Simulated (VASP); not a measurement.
Runs of VASP 6.6.1 on Cd. The structure is that of space group P6_3/mmc (No. 194), or close to it. The cells are those of the table. 

```tsv
task	cell	k mesh	cutoff (eV)	gap on the mesh (eV)	pressure (GPa)
single point	a = 3.021, b = 3.021, c = 5.640 Å, angles 90.0, 90.0, 120.0°, 2 atoms	24 × 24 × 10	520	none	-1.1
single point	a = 2.903, b = 2.903, c = 5.867 Å, angles 90.0, 90.0, 120.0°, 2 atoms	24 × 24 × 10	520	none	(a)
relaxation of cell and atoms	relaxed to 20 GPa from a = 2.826, b = 2.826, c = 5.086 Å, angles 90.0, 90.0, 120.0°, 2 atoms	18 × 18 × 8	600	none	20.0
single point	a = 3.021, b = 3.021, c = 5.727 Å, angles 90.0, 90.0, 120.0°, 2 atoms	24 × 24 × 10	520	none	-1.7
single point	a = 3.139, b = 3.139, c = 5.124 Å, angles 90.0, 90.0, 120.0°, 2 atoms	24 × 24 × 10	520	none	-0.7
single point	a = 3.080, b = 3.080, c = 5.329 Å, angles 90.0, 90.0, 120.0°, 2 atoms	24 × 24 × 10	520	none	-0.7
single point	a = 2.784, b = 2.784, c = 6.292 Å, angles 90.0, 90.0, 120.0°, 2 atoms	24 × 24 × 10	520	none	9.3
```

Alike in all rows: level r2SCAN; potentials or basis VASP PAW PBE potentials, release 64 (Cd); no spin polarisation; smearing gaussian 0.1 eV.

**Question.** Fill in the values left out.

**Answer.** (a) 3.2.

Caveats: the PAW data sets were made with another functional, which shifts forces and pressure a little; the cell stands under pressure (at least some runs); the cell is relaxed towards a set pressure, so the run minimises the enthalpy, not the energy (at least some runs); the stress differs along the axes, from 0 to 14 GPa (at least some runs).

A k mesh can miss the band edges, and the runs leave out spin-orbit coupling on Cd.

A gap of «none» marks levels without a gap at the run's occupations.

Wall-clock times with 2 atoms in the input: r2SCAN single point (6 runs), 4.9 to 17 min each; r2SCAN cell relaxation, 68 min. They ran on one MPI rank of Intel Xeon 6975P-C (Granite Rapids) or Intel Xeon 8259CL. Launch command: `mpirun -np 1 vasp_std > vasp.out`. This isn't a like-for-like benchmark. The hosts were shared, so the times are rough.
